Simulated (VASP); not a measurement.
# RbCl (Fm-3m) in VASP: single point with LDA

Aim: the single point of RbCl with LDA.

All numbers are computed with VASP 6.6.1; they aren't measurements. Logs are shortened: lines on timing, memory, paths and dates and some standing lists are left out, and cuts for length are marked.

**1. The cell of the first run**

Symmetry: Fm-3m, No. 225, cubic system. Conventional cell: a = 6.548 Å, b = 6.548 Å, c = 6.548 Å, α = 90.00°, β = 90.00°, γ = 90.00°. Within 4.3 Å of Rb (site symmetry m-3m) lie 6 Cl at 3.27 Å. Within 4.3 Å of Cl (site symmetry m-3m) lie 6 Rb at 3.27 Å.

**2. Single point, LDA**

The input, POSCAR:

```
RbCl
1.0
    0.0000000000      3.2740000000      3.2740000000
    3.2740000000      0.0000000000      3.2740000000
    3.2740000000      3.2740000000      0.0000000000
Rb Cl
1 1
Direct
    0.0000000000      0.0000000000      0.0000000000
    0.5000000000      0.5000000000      0.5000000000
```

The input, INCAR.step1:

```
SYSTEM = RbCl
PREC     = Accurate       ! precision mode
ENCUT    = 400            ! plane-wave cutoff, eV
EDIFF    = 1E-6           ! SCF threshold, eV
ISMEAR   = -1             ! smearing method
SIGMA    = 0.15           ! smearing width, eV
LREAL    = .FALSE.        ! projectors in reciprocal space
LASPH    = .TRUE.         ! aspherical terms in the spheres
NELM     = 120            ! most SCF steps
ALGO     = Normal         ! electronic algorithm
ISIF     = 2              ! what is computed and relaxed
LWAVE    = .FALSE.        ! write WAVECAR
LCHARG   = .TRUE.         ! write CHGCAR
GGA      = CA             ! functional
NBANDS   = 15             ! bands
GGA_COMPAT= .FALSE.      
NEDOS    = 2001           ! points of the DOS
LORBIT   = 11             ! projections on sites
```

The input, KPOINTS.step1:

```
Automatic mesh
0
G
  7 7 7
  0 0 0
```

The input, INCAR.step2:

```
SYSTEM = RbCl
PREC     = Accurate       ! precision mode
ENCUT    = 400            ! plane-wave cutoff, eV
EDIFF    = 1E-6           ! SCF threshold, eV
ISMEAR   = -5             ! smearing method
SIGMA    = 0.15           ! smearing width, eV
LREAL    = .FALSE.        ! projectors in reciprocal space
LASPH    = .TRUE.         ! aspherical terms in the spheres
NELM     = 120            ! most SCF steps
ALGO     = Normal         ! electronic algorithm
ISIF     = 2              ! what is computed and relaxed
LWAVE    = .FALSE.        ! write WAVECAR
LCHARG   = .FALSE.        ! write CHGCAR
GGA      = CA             ! functional
LORBIT   = 10             ! projections on sites
NBANDS   = 15             ! bands
NEDOS    = 2001           ! points of the DOS
ICHARG   = 11             ! starting density
GGA_COMPAT= .FALSE.
```

The input, KPOINTS.step2:

```
Automatic mesh
0
G
  11 11 11
  0 0 0
```

Potentials or basis: VASP PAW LDA potentials, release 64 (Rb_sv, Cl).

On the command line:

```sh
cat potpaw_LDA.64/Rb_sv/POTCAR potpaw_LDA.64/Cl/POTCAR > POTCAR
cp INCAR.step1 INCAR
cp KPOINTS.step1 KPOINTS
mpirun -np 1 vasp_std > vasp.out
cp INCAR.step2 INCAR
cp KPOINTS.step2 KPOINTS
mpirun -np 1 vasp_std > vasp.out
```

OUTCAR:

```text
SYSTEM = RbCl
   PREC = Accurate
   ENCUT = 400
   EDIFF = 1E-6
   ISMEAR = -5
   LREAL = .FALSE.
   LASPH = .TRUE.
   NELM = 120
   ISIF = 2
   GGA = CA
   LORBIT = 10
   ICHARG = 11

 ion  position               nearest neighbor table
   1  0.000  0.000  0.000-   2 3.27   2 3.27   2 3.27   2 3.27   2 3.27   2 3.27
   2  0.500  0.500  0.500-   1 3.27   1 3.27   1 3.27   1 3.27   1 3.27   1 3.27

  LATTYP: Found a face centered cubic cell.
 ALAT       =     6.5480000000

  Lattice vectors:

 A1 = (   0.0000000000,   3.2740000000,   3.2740000000)
 A2 = (   3.2740000000,   0.0000000000,   3.2740000000)
 A3 = (   3.2740000000,   3.2740000000,   0.0000000000)

Analysis of symmetry for initial positions (statically):
=====================================================================
 Subroutine PRICEL returns:
 Original cell was already a primitive cell.

 Routine SETGRP: Setting up the symmetry group for a
 face centered cubic supercell.

 Subroutine GETGRP returns: Found 48 space group operations
 (whereof 48 operations were pure point group operations)
 out of a pool of 48 trial point group operations.

The static configuration has the point symmetry O_h .

Analysis of symmetry for dynamics (positions and initial velocities):
=====================================================================
 Subroutine PRICEL returns:
 Original cell was already a primitive cell.

 Routine SETGRP: Setting up the symmetry group for a
 face centered cubic supercell.

 Subroutine GETGRP returns: Found 48 space group operations
 (whereof 48 operations were pure point group operations)
 out of a pool of 48 trial point group operations.

The dynamic configuration has the point symmetry O_h .

 Subroutine INISYM returns: Found 48 space group operations
 (whereof 48 operations are pure point group operations),
 and found     1 'primitive' translations

----------------------------------------------------------------------------------------

                                     Primitive cell

  volume of cell :      70.1885

  direct lattice vectors                    reciprocal lattice vectors
     0.000000000  3.274000000  3.274000000    -0.152718387  0.152718387  0.152718387
     3.274000000  0.000000000  3.274000000     0.152718387 -0.152718387  0.152718387
     3.274000000  3.274000000  0.000000000     0.152718387  0.152718387 -0.152718387

  length of vectors
     4.630135203  4.630135203  4.630135203     0.264516006  0.264516006  0.264516006

  position of ions in fractional coordinates (direct lattice)
     0.000000000  0.000000000  0.000000000
     0.500000000  0.500000000  0.500000000

  ion indices of the primitive-cell ions
   primitive index   ion index
                 1           1
                 2           2

----------------------------------------------------------------------------------------

 KPOINTS: Automatic mesh

Automatic generation of k-mesh.
 Grid dimensions read from file:
 generate k-points for:   11   11   11

 Generating k-lattice:

  Cartesian coordinates                     Fractional coordinates (reciprocal lattice)
    -0.013883490  0.013883490  0.013883490     0.090909091  0.000000000  0.000000000
     0.013883490 -0.013883490  0.013883490     0.000000000  0.090909091  0.000000000
     0.013883490  0.013883490 -0.013883490     0.000000000  0.000000000  0.090909091

  Length of vectors
     0.024046910  0.024046910  0.024046910

  Shift w.r.t. Gamma in fractional coordinates (k-lattice)
     0.000000000  0.000000000  0.000000000

 TETIRR: Found    201 inequivalent tetrahedra from     7986

 Subroutine IBZKPT returns following result:
 ===========================================

 Found     56 irreducible k-points:

 Following reciprocal coordinates:
            Coordinates               Weight
  0.000000  0.000000  0.000000      1.000000
  0.090909  0.000000  0.000000      8.000000
  0.181818  0.000000  0.000000      8.000000
  0.272727  0.000000  0.000000      8.000000
  0.363636  0.000000  0.000000      8.000000
  0.454545  0.000000  0.000000      8.000000
[... 16 lines left out ...]
 -0.272727  0.181818  0.000000     24.000000
 -0.181818  0.181818  0.000000     12.000000
 [... further k-points ...]
   k-points           NKPTS =     56   k-points in BZ     NKDIM =     56   number of bands    NBANDS=     15
   number of dos      NEDOS =   2001   number of ions     NIONS =      2
   total plane-waves  NPLWV =  27000
   dimension x,y,z NGX =    30 NGY =   30 NGZ =   30
   dimension x,y,z NGXF=    60 NGYF=   60 NGZF=   60
   ions per type =               1   1
   NGX,Y,Z   is equivalent  to a cutoff of  10.77, 10.77, 10.77 a.u.
   NGXF,Y,Z  is equivalent  to a cutoff of  21.54, 21.54, 21.54 a.u.
 SYSTEM =  RbCl
   PREC   = accura    normal or accurate (medium, high low for compatibility)
   ISTART =      0    job   : 0-new  1-cont  2-samecut
   ICHARG =     11    charge: 1-file 2-atom 10-const
   ISPIN  =      1    spin polarized calculation?
   LNONCOLLINEAR =      F non collinear calculations
   LSORBIT =      F    spin-orbit coupling
   LASPH  =      T    aspherical Exc in radial PAW
   ENCUT  =  400.0 eV  29.40 Ry    5.42 a.u.   7.55  7.55  7.55*2*pi/ulx,y,z
   NELM   =    120;   NELMIN=  2; NELMDL=  0     # of ELM steps
   EDIFF  = 0.1E-05   stopping-criterion for ELM
   LREAL  =      F    real-space projection
   EDIFFG = 0.1E-04   stopping-criterion for IOM
   NSW    =      0    number of steps for IOM
   IBRION =     -1    ionic relax: 0-MD 1-quasi-New 2-CG
   NFREE  =      0    steps in history (QN), initial steepest desc. (CG)
   ISIF   =      2    stress and relaxation
   ISYM   =      2    0-nonsym 1-usesym 2-fastsym
   POTIM  = 0.5000    time-step for ionic-motion
   TEBEG  =    0.0;   TEEND  =   0.0 temperature during run
   PSTRESS=    0.0 pullay stress
   NELECT =      16.0000    total number of electrons
   NUPDOWN=      -1.0000    fix difference up-down
   EMIN   =  10.00;   EMAX   =-10.00  energy-range for DOS
   EFERMI =   0.00;   METHOD = LEGACY
   ISMEAR =    -5;   SIGMA  =   0.15  broadening in eV -4-tet -1-fermi 0-gaus
   EFERMI_NEDOS =   21; number of points for ismear=-14 and -15
   IALGO  =     38    algorithm
   IMIX   =      4    mixing-type and parameters
     AMIX     =   0.40;   BMIX     =  1.00
     AMIX_MAG =   1.60;   BMIX_MAG =  1.00
  volume/ion in A,a.u.               =      35.09       236.83
  Fermi-wavevector in a.u.,A,eV,Ry     =   1.000060  1.889840 13.607465  1.000120
  Thomas-Fermi vector in A             =   2.132392
   LORBIT       =     10    0 simple, 1 ext, 2 COOP (PROOUT), +10 PAW based schemes
   GGA     = CA    functional components
   LHFCALC =     F    Hartree Fock is set to
   AEXX    =    0.0000 exact exchange contribution
   IVDW    =     0    specifies the selected vdW correction
   LEPSILON=     F    determine dielectric tensor
   LRPA    =     F    only Hartree local field effects (RPA)
 non-spin polarized calculation
 Fermi weights with tetrahedron method with Bloechl corrections
  energy-cutoff  :      400.00
  volume of cell :       70.19
 maximum number of plane-waves:      1303

 number of electron      15.9999999 magnetization

 Free energy of the ion-electron system (eV)
  ---------------------------------------------------
  ext. energy  EPLUGINS =         0.00000000
  ---------------------------------------------------
  free energy    TOTEN  =        -7.24443084 eV

  energy without entropy =       -7.24443084  energy(sigma->0) =       -7.24443084

 E-fermi :  -2.0796     XC(G=0):  -7.9649

 val. band max:       -2.0863284904   @ k =   0.0000   0.0000   0.0000
 cond. band min:       2.5156980992   @ k =   0.0000   0.0000   0.0000
 fundamental gap:      4.6020265896
 Fermi energy:        -2.0796238194

 k-point     1 :       0.0000    0.0000    0.0000
  band No.  band energies     occupation
      1     -25.8345      2.00000
      2     -14.0033      2.00000
      3      -9.9486      2.00000
      4      -9.9486      2.00000
      5      -9.9486      2.00000
      6      -2.0863      2.00000
      7      -2.0863      2.00000
      8      -2.0863      2.00000
      9       2.5157      0.00000
     10       5.6320      0.00000
     11       5.6320      0.00000
     12       5.6320      0.00000
     13       6.6863      0.00000
     14       6.6863      0.00000
     15       9.5416      0.00000

 k-point     2 :       0.0909    0.0000    0.0000
  band No.  band energies     occupation
      1     -25.8331      2.00000
      2     -14.0091      2.00000
      3      -9.9498      2.00000
      4      -9.9498      2.00000
      5      -9.9463      2.00000
      6      -2.1847      2.00000
      7      -2.1184      2.00000
      8      -2.1184      2.00000
      9       2.7240      0.00000
     10       5.5490      0.00000
     11       5.7389      0.00000
     12       5.7389      0.00000
     13       6.8157      0.00000
     14       6.8157      0.00000
     15       9.9058      0.00000
[... 365 lines left out ...]
      3     -10.0508      2.00000
      4      -9.9565      2.00000
      5      -9.9278      2.00000
      6      -2.8382      2.00000
      7      -2.4308      2.00000
      8      -2.2728      2.00000
      9       4.7631      0.00000
     10       5.2935      0.00000
     11       6.9195      0.00000
     12       7.4086      0.00000
     13       7.9211      0.00000
     14       8.8616      0.00000
     15       9.8165      0.00000

 k-point    24 :      -0.1818    0.1818    0.0000
  band No.  band energies     occupation
      1     -25.8223      2.00000
      2     -14.0386      2.00000
      3     -10.0218      2.00000
      4      -9.9468      2.00000
      5      -9.9223      2.00000
      6      -2.7284      2.00000
      7      -2.3730      2.00000
      8      -2.2010      2.00000
      9       4.1569      0.00000
     10       5.1948      0.00000
     11       6.4362      0.00000
     12       7.1516      0.00000
     13       7.4832      0.00000
     14       8.2130      0.00000
     15      10.5802      0.00000

 [... further k-points ...]

------------------------ aborting loop because EDIFF is reached ----------------------------------------

  FORCE on cell =-STRESS in cart. coord.  units (eV):
  Direction    XX          YY          ZZ          XY          YZ          ZX
  --------------------------------------------------------------------------------------
  -------------------------------------------------------------------------------------
  Total       -0.6082284     -0.6082284     -0.6082284     -0.0000000      0.0000000     -0.0000000
  in kB      -13.8838921    -13.8838921    -13.8838921     -0.0000000      0.0000000     -0.0000000
  external PRESSURE =     -13.8838921 kB  Pullay stress =       0.0000000 kB

 VOLUME and BASIS-vectors are now :
 -----------------------------------------------------------------------------
  energy-cutoff  :      400.00
  volume of cell :       70.19
      direct lattice vectors                 reciprocal lattice vectors
     0.000000000  3.274000000  3.274000000    -0.152718387  0.152718387  0.152718387
     3.274000000  0.000000000  3.274000000     0.152718387 -0.152718387  0.152718387
     3.274000000  3.274000000  0.000000000     0.152718387  0.152718387 -0.152718387

 POSITION                                       TOTAL-FORCE (eV/Angst)
 -----------------------------------------------------------------------------------
      0.00000      0.00000      0.00000         0.000000      0.000000      0.000000
      3.27400      3.27400      3.27400         0.000000     -0.000000     -0.000000
 -----------------------------------------------------------------------------------
    total drift:                                0.000000      0.000000      0.000000

  FREE ENERGIE OF THE ION-ELECTRON SYSTEM (eV)
  ---------------------------------------------------
  free  energy   TOTEN  =        -7.2444308434 eV

  energy  without entropy=       -7.2444308434  energy(sigma->0) =       -7.24443084

 total charge

# of ion       s       p       d       tot
------------------------------------------
    1        1.939   5.340   0.025   7.304
    2        1.586   3.527   0.000   5.112
--------------------------------------------------
tot          3.525   8.867   0.025  12.416
```

It took 16 s on 1 thread of Intel Xeon 6975P-C (Granite Rapids), shared host; peak memory 0.16 GiB.

Results:

| Property | Result |
| --- | --- |
| Valence electrons inside the program's atomic spheres | Rb 7.30; Cl 5.11 |
